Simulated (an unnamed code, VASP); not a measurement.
Ag2Rh in VASP and in the unnamed code

```
Ag Rh
1.0
     3.07103    0.00000    0.00000
    -1.53551    2.65959    0.00000
     0.00000    0.00000   11.94504
Ag Rh
4 2
Cartesian
  0.0000 1.7731 7.4955
  1.5355 0.8865 1.5230
  0.0000 1.7731 10.4220
  1.5355 0.8865 4.4495
  0.0000 1.7731 2.9863
  1.5355 0.8865 8.9588
```

Alike in both runs: task relaxation of cell and atoms; functional PBE; k mesh 6 × 6 × 2; occupations gaussian, width 0.1 eV; no spin polarisation.

|  | VASP | unnamed code |
| --- | --- | --- |
| version | VASP 6.6.1 | unnamed code |
| potentials or method | VASP PAW PBE potentials, release 64 (Ag, Rh_pv) | scalar-relativistic, plane waves, PAW |
| plane-wave cutoff (eV) | 600 | 420 |
| valence electrons in the cell | 74 | 110 |

|  | VASP | unnamed code | unnamed code less VASP |
| --- | --- | --- | --- |
| gap on the k mesh at the Fermi level, each at its own relaxed structure (eV) | none | none | - |
| relaxed volume (Å³/atom) | 16.39 | 16.41 | +0.021 |
| relaxed length of the cell vector where the two differ most in proportion (Å) | 14.504 | 14.514 | +0.0100 |

A gap of «none» marks a metal or a gap that the smearing closes. VASP's potentials hold 74 valence electrons a cell and the unnamed code's 110, so a difference there can come from the potentials and not from the codes.

The k mesh is coarse, so the values compare programs but aren't converged.

How long it took:

|  | VASP | unnamed code |
| --- | --- | --- |
| wall time | not given | 56 s |
| run on | 1 core | 1 thread |
| processor | Intel Xeon Platinum 8259CL (Skylake/Cascade Lake) | Arm Neoverse V2 |
| launch command | `mpirun -np 1 vasp_std > vasp.out` | `dft run input.yaml --threads 1 --pin off --max-ram 2560MiB --backend cpu --events-out ev --progress --plain --runs-dir out` |

Each time is that of a single run on a shared host, so it is rough. The unnamed code's time covers its whole relaxation, of 11 steps. The unnamed code was a development build.
